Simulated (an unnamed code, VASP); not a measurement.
# Two plane-wave programs on ZnCd5Te6

The input INCAR:

```
SYSTEM = ZnCd5Te6
PREC = Accurate
ENCUT = 500
EDIFF = 1E-7
ISMEAR = 0
SIGMA = 0.1
LREAL = .FALSE.
LASPH = .TRUE.
NELM = 120
ALGO = Normal
ISIF = 3
LWAVE = .FALSE.
LCHARG = .FALSE.
GGA = PE
IBRION = 2
NSW = 90
EDIFFG = -0.04
GGA_COMPAT = .FALSE.
NELMIN = 4
```

Contents of KPOINTS:

```
Automatic mesh
0
G
  4 4 1
  0 0 0
```

POSCAR

```
ZnCd5Te6
1.0
    4.3200312500      0.0000000000      0.0000000000
    0.0000000000      4.3200312500      0.0000000000
    0.0000000000      0.0000000000     18.3283403300
Zn Cd Te
1 5 6
Direct
    0.5000000000      0.5000000000      0.0000000000
    0.0000000000      0.0000000000      0.8333333300
    0.0000000000      0.0000000000      0.1666666700
    0.5000000000      0.5000000000      0.3333333300
    0.0000000000      0.0000000000      0.5000000000
    0.5000000000      0.5000000000      0.6666666700
    0.5000000000      0.0000000000      0.0833333300
    0.0000000000      0.5000000000      0.2500000000
    0.5000000000      0.0000000000      0.4166666700
    0.0000000000      0.5000000000      0.5833333300
    0.5000000000      0.0000000000      0.7500000000
    0.0000000000      0.5000000000      0.9166666700
```

Input for the unnamed code:

```yaml
crystal:
  lattice:
    - [4.32003125, 0.0, 0.0]
    - [0.0, 4.32003125, 0.0]
    - [0.0, 0.0, 18.32834033]
  atoms:
    - { symbol: Zn, position: [0.5, 0.5, 0.0] }
    - { symbol: Cd, position: [0.0, 0.0, 0.83333333] }
    - { symbol: Cd, position: [0.0, 0.0, 0.16666667] }
    - { symbol: Cd, position: [0.5, 0.5, 0.33333333] }
    - { symbol: Cd, position: [0.0, 0.0, 0.5] }
    - { symbol: Cd, position: [0.5, 0.5, 0.66666667] }
    - { symbol: Te, position: [0.5, 0.0, 0.08333333] }
    - { symbol: Te, position: [0.0, 0.5, 0.25] }
    - { symbol: Te, position: [0.5, 0.0, 0.41666667] }
    - { symbol: Te, position: [0.0, 0.5, 0.58333333] }
    - { symbol: Te, position: [0.5, 0.0, 0.75] }
    - { symbol: Te, position: [0.0, 0.5, 0.91666667] }
basis:
  ecutwfc: 420
kpoints:
  mp_grid: { grid: [4, 4, 1] }
hamiltonian:
  xc: pbe
scf:
  occupations: { method: gaussian, width: 0.1 }
  lower_state_search: "off"
output:
  forces: true
  stress: true
  eigenvalues: true
relax:
  adjacent_minimum: "off"
  f_tol: 0.04
  max_steps: 70
  cell: { stress_tol: 0.4 }
```

Alike in both runs: task relaxation of cell and atoms; functional PBE; k mesh 4 × 4 × 1; occupations gaussian, width 0.1 eV; no spin polarisation.

|  | VASP | unnamed code |
| --- | --- | --- |
| version | VASP 6.6.1 | unnamed code |
| potentials or method | VASP PAW PBE potentials, release 64 (Zn, Cd, Te) | scalar-relativistic, plane waves, PAW |
| plane-wave cutoff (eV) | 500 | 420 |
| valence electrons in the cell | 108 | 208 |

The unnamed code gave:

```
gap on the k mesh at the Fermi level, each at its own relaxed structure (eV)  : 0.62
relaxed volume (Å³/atom)                                                      : 35.09
relaxed length of the cell vector where the two differ most in proportion (Å) : 4.639
```

Q: Which values does VASP return?

A: gap on the k mesh at the Fermi level, each at its own relaxed structure (eV): 0.62; relaxed volume (Å³/atom): 35.04; relaxed length of the cell vector where the two differ most in proportion (Å): 4.636.

VASP's potentials hold 108 valence electrons a cell and the unnamed code's 208, so a difference there can come from the potentials and not from the codes.

Spin-orbit coupling is off throughout. Noted on VASP's run: the volume moved by over 15 %.

Time and hardware:

|  | unnamed code | VASP |
| --- | --- | --- |
| wall time | 76 s | not given |
| run on | 1 thread | 1 core |
| processor | Intel Xeon 6975P-C (Granite Rapids) | virtual AMD Turin |
| launch command | `dft run input.yaml --threads 1 --pin off --max-ram 2560MiB --backend cpu --events-out ev --progress --plain --runs-dir out` | `mpirun -np 1 vasp_std > vasp.out` |

Each time is that of a single run on a shared host, so it is rough. The unnamed code's time covers its whole relaxation, of 6 steps. The unnamed code was a development build. These times show the scale of the cost.
